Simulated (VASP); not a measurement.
# H2CSO in VASP: single point with r2SCAN+D3(BJ)

Aim: the single point of H2CSO with r2SCAN+D3(BJ).

All numbers are computed with VASP 6.6.1; they aren't measurements. Logs are shortened: lines on timing, memory, paths and dates and some standing lists are left out, and cuts for length are marked.

## (1) The cell of the first run

The cell holds a disordered packing, 25 atoms: a = 7.982 Å, b = 7.982 Å, c = 7.982 Å, α = 90.00°, β = 90.00°, γ = 90.00°.

## (2) Single point, r2SCAN+D3(BJ)

Input file POSCAR:

```
H2CSO
1.0
    7.9817290000      0.0000000000      0.0000000000
    0.0000000000      7.9817290000      0.0000000000
    0.0000000000      0.0000000000      7.9817290000
H O C S
10 5 5 5
Direct
    0.0049226783      0.5041599984      0.4270586435
    0.0224611521      0.5946197830      0.4127812961
    0.5799371271      0.9000670766      0.7381515170
    0.5183156619      0.9224754706      0.6721362214
    0.1317749440      0.7175418799      1.0362870283
    0.1600063093      0.6482939992      1.0926740333
    0.1600038637      0.9103202093      0.5609521810
    0.2100514261      0.8951566929      0.4836579115
    0.8065686044      0.6650930903      0.7785708394
    0.8448823935      0.6342318064      0.6995075338
    0.2269862497      0.0660743401     -0.1392544800
    0.5388334341      0.7556945876      0.0434663296
    0.9059277758      0.9629838844      0.0730642602
    0.7264178084      0.2522369946      0.7995248743
    0.4084569950      0.2323843591      0.5519115303
    0.2762515643      0.0981654288     -0.0064633397
    0.5095326990      0.7039043527      0.1757568387
    0.8553149156      0.9776578518      0.2083918147
    0.7631341950      0.3149235900      0.9254290443
    0.3739356922      0.3402920360      0.6423424275
    0.3429222698      0.1431974699      0.1715057240
    0.4700221965      0.6356949299      0.3539649084
    0.7865035153      0.9972731704      0.3895837664
    0.8125192408      0.3992649138      1.0943664147
    0.3276311881      0.4867008843      0.7628511814
```

Input file INCAR.step1:

```
ALGO = Normal
EDIFF = 1E-5
ENCUT = 1100
GGA = PE
GGA_COMPAT = F
ISMEAR = -1
LASPH = T
LCHARG = F
LREAL = Auto
LWAVE = T
NBANDS = 63
NELM = 120
PREC = Accurate
SIGMA = 0.05
```

Input file INCAR.step2:

```
ALGO = Normal
EDIFF = 1E-6
ENCUT = 1100
GGA_COMPAT = F
ISIF = 2
ISMEAR = -1
ISTART = 1
IVDW = 12
LASPH = T
LCHARG = F
LMIXTAU = T
LREAL = Auto
LWAVE = F
METAGGA = R2SCAN
NBANDS = 63
NELM = 120
PREC = Accurate
SIGMA = 0.05
VDW_A1 = 0.49484001
VDW_A2 = 5.73083694
VDW_S6 = 1.0
VDW_S8 = 0.78981345
```

Input file KPOINTS:

```
k-points
0
Gamma
  1 1 1
```

Potentials or basis: VASP PAW PBE potentials, release 64 (H_h, O_h, C_h, S).

Run with:

```console
$ cat potpaw_PBE.64/H_h/POTCAR potpaw_PBE.64/O_h/POTCAR potpaw_PBE.64/C_h/POTCAR potpaw_PBE.64/S/POTCAR > POTCAR
$ cp INCAR.step1 INCAR
$ mpirun -np 1 vasp_gam > vasp.out
$ cp INCAR.step2 INCAR
$ mpirun -np 1 vasp_gam > vasp.out
```

OUTCAR:

```text
EDIFF = 1E-6
   ENCUT = 1100
   ISIF = 2
   ISMEAR = -1
   ISTART = 1
   IVDW = 12
   LASPH = T
   LREAL = Auto
   METAGGA = R2SCAN
   NELM = 120
   PREC = Accurate
 IVDW          = 12

 ion  position               nearest neighbor table
   1  0.005  0.504  0.427-   2 0.74
   2  0.022  0.595  0.413-   1 0.74
   3  0.580  0.900  0.738-   4 0.74
   4  0.518  0.922  0.672-   3 0.74
   5  0.132  0.718  0.036-   6 0.75
   6  0.160  0.648  0.093-   5 0.75
   7  0.160  0.910  0.561-   8 0.74
   8  0.210  0.895  0.484-   7 0.74
   9  0.807  0.665  0.779-  10 0.74
  10  0.845  0.634  0.700-   9 0.74
  11  0.227  0.066  0.861-  16 1.16
  12  0.539  0.756  0.043-  17 1.16
  13  0.906  0.963  0.073-  18 1.16
  14  0.726  0.252  0.800-  19 1.16
  15  0.408  0.232  0.552-  20 1.16
  16  0.276  0.098  0.994-  11 1.16  21 1.56
  17  0.510  0.704  0.176-  12 1.16  22 1.56
  18  0.855  0.978  0.208-  13 1.16  23 1.55
  19  0.763  0.315  0.925-  14 1.16  24 1.56
  20  0.374  0.340  0.642-  15 1.16  25 1.56
  21  0.343  0.143  0.172-  16 1.56
  22  0.470  0.636  0.354-  17 1.56
  23  0.787  0.997  0.390-  18 1.55
  24  0.813  0.399  0.094-  19 1.56
  25  0.328  0.487  0.763-  20 1.56

  LATTYP: Found a simple cubic cell.
 ALAT       =     7.9817290000

  Lattice vectors:

 A1 = (   7.9817290000,   0.0000000000,   0.0000000000)
 A2 = (   0.0000000000,   7.9817290000,   0.0000000000)
 A3 = (   0.0000000000,   0.0000000000,   7.9817290000)

Analysis of symmetry for initial positions (statically):
=====================================================================
 Subroutine PRICEL returns:
 Original cell was already a primitive cell.

 Routine SETGRP: Setting up the symmetry group for a
 simple cubic supercell.

 Subroutine GETGRP returns: Found  1 space group operations
 (whereof  1 operations were pure point group operations)
 out of a pool of 48 trial point group operations.

The static configuration has the point symmetry C_1 .

Analysis of symmetry for dynamics (positions and initial velocities):
=====================================================================
 Subroutine PRICEL returns:
 Original cell was already a primitive cell.

 Routine SETGRP: Setting up the symmetry group for a
 simple cubic supercell.

 Subroutine GETGRP returns: Found  1 space group operations
 (whereof  1 operations were pure point group operations)
 out of a pool of 48 trial point group operations.

The dynamic configuration has the point symmetry C_1 .

 Subroutine INISYM returns: Found  1 space group operations
 (whereof  1 operations are pure point group operations),
 and found     1 'primitive' translations

----------------------------------------------------------------------------------------

                                     Primitive cell

  volume of cell :     508.5000

  direct lattice vectors                    reciprocal lattice vectors
     7.981729000  0.000000000  0.000000000     0.125286138  0.000000000  0.000000000
     0.000000000  7.981729000  0.000000000     0.000000000  0.125286138  0.000000000
     0.000000000  0.000000000  7.981729000     0.000000000  0.000000000  0.125286138

  length of vectors
     7.981729000  7.981729000  7.981729000     0.125286138  0.125286138  0.125286138

  position of ions in fractional coordinates (direct lattice)
     0.004922678  0.504159998  0.427058643
     0.022461152  0.594619783  0.412781296
     0.579937127  0.900067077  0.738151517
     0.518315662  0.922475471  0.672136221
     0.131774944  0.717541880  0.036287028
     0.160006309  0.648293999  0.092674033
[... 17 lines left out ...]
     0.812519241  0.399264914  0.094366415
     0.327631188  0.486700884  0.762851181

  ion indices of the primitive-cell ions
   primitive index   ion index
                 1           1
                 2           2
                 3           3
                 4           4
                 5           5
                 6           6
[... 17 lines left out ...]
                24          24
                25          25

----------------------------------------------------------------------------------------

 KPOINTS: k-points

Automatic generation of k-mesh.
 Grid dimensions read from file:
 generate k-points for:    1    1    1

 Generating k-lattice:

  Cartesian coordinates                     Fractional coordinates (reciprocal lattice)
     0.125286138  0.000000000  0.000000000     1.000000000  0.000000000  0.000000000
     0.000000000  0.125286138  0.000000000     0.000000000  1.000000000  0.000000000
     0.000000000  0.000000000  0.125286138     0.000000000  0.000000000  1.000000000

  Length of vectors
     0.125286138  0.125286138  0.125286138

  Shift w.r.t. Gamma in fractional coordinates (k-lattice)
     0.000000000  0.000000000  0.000000000

 Subroutine IBZKPT returns following result:
 ===========================================

 Found      1 irreducible k-points:

 Following reciprocal coordinates:
            Coordinates               Weight
  0.000000  0.000000  0.000000      1.000000
   k-points           NKPTS =      1   k-points in BZ     NKDIM =      1   number of bands    NBANDS=     63
   number of dos      NEDOS =    301   number of ions     NIONS =     25
   total plane-waves  NPLWV = 729000
   dimension x,y,z NGX =    90 NGY =   90 NGZ =   90
   dimension x,y,z NGXF=   180 NGYF=  180 NGZF=  180
   ions per type =              10   5   5   5
   NGX,Y,Z   is equivalent  to a cutoff of  18.75, 18.75, 18.75 a.u.
   NGXF,Y,Z  is equivalent  to a cutoff of  37.49, 37.49, 37.49 a.u.
 SYSTEM =  unknown system
   PREC   = accura    normal or accurate (medium, high low for compatibility)
   ISTART =      1    job   : 0-new  1-cont  2-samecut
   ICHARG =      0    charge: 1-file 2-atom 10-const
   ISPIN  =      1    spin polarized calculation?
   LNONCOLLINEAR =      F non collinear calculations
   LSORBIT =      F    spin-orbit coupling
   LASPH  =      T    aspherical Exc in radial PAW
   ENCUT  = 1100.0 eV  80.85 Ry    8.99 a.u.  21.58 21.58 21.58*2*pi/ulx,y,z
   NELM   =    120;   NELMIN=  2; NELMDL=  0     # of ELM steps
   EDIFF  = 0.1E-05   stopping-criterion for ELM
   LREAL  =      T    real-space projection
   EDIFFG = 0.1E-04   stopping-criterion for IOM
   NSW    =      0    number of steps for IOM
   IBRION =     -1    ionic relax: 0-MD 1-quasi-New 2-CG
   NFREE  =      0    steps in history (QN), initial steepest desc. (CG)
   ISIF   =      2    stress and relaxation
   ISYM   =      2    0-nonsym 1-usesym 2-fastsym
   POTIM  = 0.5000    time-step for ionic-motion
   TEBEG  =    0.0;   TEEND  =   0.0 temperature during run
   PSTRESS=    0.0 pullay stress
   NELECT =      90.0000    total number of electrons
   NUPDOWN=      -1.0000    fix difference up-down
   EMIN   =  10.00;   EMAX   =-10.00  energy-range for DOS
   EFERMI =   0.00;   METHOD = LEGACY
   ISMEAR =    -1;   SIGMA  =   0.05  broadening in eV -4-tet -1-fermi 0-gaus
   EFERMI_NEDOS =   21; number of points for ismear=-14 and -15
   IALGO  =     38    algorithm
   IMIX   =      4    mixing-type and parameters
     AMIX     =   0.40;   BMIX     =  1.00
     AMIX_MAG =   1.60;   BMIX_MAG =  1.00
  volume/ion in A,a.u.               =      20.34       137.26
  Fermi-wavevector in a.u.,A,eV,Ry     =   0.919162  1.736964 11.495000  0.844859
  Thomas-Fermi vector in A             =   2.044325
   LORBIT       =      0    0 simple, 1 ext, 2 COOP (PROOUT), +10 PAW based schemes
   METAGGA = R2SCAN    functional components
   LHFCALC =     F    Hartree Fock is set to
   AEXX    =    0.0000 exact exchange contribution
   IVDW    =    12    specifies the selected vdW correction
   LEPSILON=     F    determine dielectric tensor
   LRPA    =     F    only Hartree local field effects (RPA)
 non-spin polarized calculation
  energy-cutoff  :     1100.00
  volume of cell :      508.50
 maximum number of plane-waves:     21058
 NGX is ok and might be reduce to    90
   NGX = 43   NGY = 43   NGZ = 43

 number of electron      90.0000000 magnetization

 Free energy of the ion-electron system (eV)
  ---------------------------------------------------
  ext. energy  EPLUGINS =         0.00000000
  ---------------------------------------------------
  free energy    TOTEN  =      -162.64955929 eV

  energy without entropy =     -162.64955929  energy(sigma->0) =     -162.64955929

 E-fermi :  -2.3540     XC(G=0):  -6.4704

 val. band max:       -3.6322729773   @ k =   0.0000   0.0000   0.0000
 cond. band min:       1.7949851925   @ k =   0.0000   0.0000   0.0000
 fundamental gap:      5.4272581698
 Fermi energy:        -2.3540199009

 k-point     1 :       0.0000    0.0000    0.0000
  band No.  band energies     occupation
      1     -26.3645      2.00000
      2     -26.3219      2.00000
      3     -26.2515      2.00000
      4     -26.2311      2.00000
      5     -26.1889      2.00000
      6     -17.7680      2.00000
[... 49 lines left out ...]
     56       3.3023      0.00000
     57       4.0017      0.00000
 [bands above 57 left out]

------------------------ aborting loop because EDIFF is reached ----------------------------------------

 Edisp (eV)   -0.74296

 E8    (eV) :    -0.1579

  FORCE on cell =-STRESS in cart. coord.  units (eV):
  Direction    XX          YY          ZZ          XY          YZ          ZX
  --------------------------------------------------------------------------------------
  -------------------------------------------------------------------------------------
  Total      -0.95095    -0.61157    -1.91601    -0.00539    -0.72489    -0.25513
  in kB      -2.99623    -1.92691    -6.03695    -0.01698    -2.28398    -0.80386
  external pressure =       -3.65 kB  Pullay stress =        0.00 kB

 VOLUME and BASIS-vectors are now :
 -----------------------------------------------------------------------------
  energy-cutoff  :     1100.00
  volume of cell :      508.50
      direct lattice vectors                 reciprocal lattice vectors
     7.981729000  0.000000000  0.000000000     0.125286138  0.000000000  0.000000000
     0.000000000  7.981729000  0.000000000     0.000000000  0.125286138  0.000000000
     0.000000000  0.000000000  7.981729000     0.000000000  0.000000000  0.125286138

 POSITION                                       TOTAL-FORCE (eV/Angst)
 -----------------------------------------------------------------------------------
      0.03929      4.02407      3.40867         0.005223      0.020199     -0.006203
      0.17928      4.74609      3.29471        -0.004735     -0.031444     -0.000429
      4.62890      7.18409      5.89173        -0.002246      0.000982     -0.002010
      4.13706      7.36295      5.36481        -0.004306      0.002293      0.008962
      1.05179      5.72722      0.28963         0.040390     -0.100325      0.091417
      1.27713      5.17451      0.73970        -0.046018      0.113721     -0.082337
[... 17 lines left out ...]
      6.48531      3.18682      0.75321        -0.070240     -0.155330     -0.293926
      2.61506      3.88471      6.08887         0.076941     -0.203641     -0.166174
 -----------------------------------------------------------------------------------
    total drift:                                0.001092      0.002386      0.000244

  FREE ENERGIE OF THE ION-ELECTRON SYSTEM (eV)
  ---------------------------------------------------
  free  energy   TOTEN  =      -163.3925144515 eV

  energy  without entropy=     -163.3925144514  energy(sigma->0) =     -163.39251445
```

It took 9.8 min on 1 thread of AMD EPYC 7R13 (Zen 3), shared host; peak memory 1.5 GiB.

Results:

```yaml
Free_energy: -163.3925 eV
Pressure: -0.4 GPa
Largest_force: 0.340 eV/Å
Dispersion_energy_per_atom: -0.030 eV
```

Forces in eV/Å, atoms in the order of the input:
```
H    0.005  0.020 -0.006
H   -0.005 -0.031  0.000
H   -0.002  0.001 -0.002
H   -0.004  0.002  0.009
H    0.040 -0.100  0.091
H   -0.046  0.114 -0.082
H    0.040 -0.013 -0.048
H   -0.031  0.006  0.055
H    0.001  0.006  0.013
H    0.000  0.006 -0.012
O    0.024  0.002  0.145
O    0.013  0.024 -0.068
O    0.024  0.003 -0.042
O    0.061  0.114  0.215
O   -0.004  0.010  0.002
C    0.049  0.035  0.155
C   -0.054 -0.108  0.286
C   -0.095  0.029  0.269
C    0.026  0.027  0.040
C   -0.059  0.199  0.158
S   -0.126 -0.064 -0.301
S    0.057  0.089 -0.210
S    0.079 -0.011 -0.206
S   -0.070 -0.155 -0.294
S    0.077 -0.204 -0.166
```

Caveat: the k points lie up to 0.79 Å⁻¹ apart; the PAW data sets were made with another functional, which shifts forces and pressure a little.
